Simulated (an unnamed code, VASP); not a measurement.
# C in VASP and in the unnamed code

```
C
1.0
     2.59749    0.00000    0.00000
     0.00000    2.59749    0.00000
     0.00000    0.00000    1.62373
C
1
Direct
  0.50000 0.50000 0.00000
```

Alike in both runs: task relaxation of cell and atoms; functional PBE; k mesh 6 × 6 × 10; occupations gaussian, width 0.1 eV; no spin polarisation.

```csv
,VASP,unnamed code
version,VASP 6.6.1,unnamed code
potentials or method,"VASP PAW PBE potentials, release 64 (C_h), cutoff 910 eV","scalar-relativistic, plane waves, PAW"
valence electrons in the cell,4,4
```

VASP gave:

* gap on the k mesh at the Fermi level, each at its own relaxed structure (eV): none
* relaxed volume (Å³/atom): 13.58
* relaxed cell length with the largest relative difference (Å): 3.263

Question: Estimate the unnamed code's values.

Answer: gap on the k mesh at the Fermi level, each at its own relaxed structure (eV): none; relaxed volume (Å³/atom): 20.53; relaxed cell length with the largest relative difference (Å): 4.006.

A gap of «none» marks a metal or a gap that the smearing closes. One of these differences is far larger than is usual between the two programs; its cause wasn't traced.

The k mesh is coarse, so the values compare programs but aren't converged. Noted on VASP's run: the cutoff is short for stress, so the pressure is rough; the volume moved by over 15 %.

How long it took:

|  | VASP | unnamed code |
| --- | --- | --- |
| wall time | not given | 25 s |
| run on | 1 core | 1 thread |
| processor | Intel Xeon Platinum 8259CL (Skylake/Cascade Lake) | Arm Neoverse N1 |
| launch command | `mpirun -np 1 vasp_std > vasp.out` | `dft run input.yaml --threads 1 --pin off --max-ram 2560MiB --backend cpu --events-out ev --progress --plain --runs-dir out` |

Each run was timed once on a host shared with other jobs, which can slow it. The unnamed code's time covers its whole relaxation, of 24 steps. The unnamed code was a development build. These times show the scale of the cost.
